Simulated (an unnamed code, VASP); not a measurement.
## One calculation of GeBi3, two programs

```
Bi Ge
1.0
     0.00000    3.86682    3.86682
     3.86682    0.00000    3.86682
     3.86682    3.86682    0.00000
Bi Ge
3 1
Cartesian
  3.8668 3.8668 3.8668
  5.8002 5.8002 5.8002
  1.9334 1.9334 1.9334
  0.0000 0.0000 0.0000
```

Alike in both runs: task single point; functional PBE; k mesh 3 × 3 × 3; occupations fermi-dirac, width 0.02 eV; no spin polarisation.

```csv
,VASP,unnamed code
version,VASP 6.6.1,unnamed code
potentials or method,"VASP PAW PBE potentials, release 64 (Bi_d, Ge_d), cutoff 520 eV","all-electron LAPW, scalar-relativistic"
```

```tsv
	VASP	unnamed code	unnamed code less VASP
gap on the k mesh at the Fermi level (eV)	none	none	-
pressure (GPa)	-0.4	-0.3	+0.08
```

A gap of «none» marks a metal or a gap that the smearing closes. The unnamed code ran all-electron here, and VASP with PAW potentials.

The k mesh is coarse, so the values compare programs but aren't converged. Spin-orbit coupling is off throughout. Noted on the unnamed code's run: the k mesh is thin for a metal, which can move the energy by tens of meV per atom.

How long it took:

- unnamed code: 3.6 s of wall time on 2 threads of an Arm Neoverse V2, started by `dft run input.yaml --threads 2 --pin off --max-ram 6144MiB --backend cpu --events-out ev --progress --plain --runs-dir out`.

Each run was timed once on a host shared with other jobs, which can slow it. A time includes anything else that the run computed. The unnamed code was a development build.
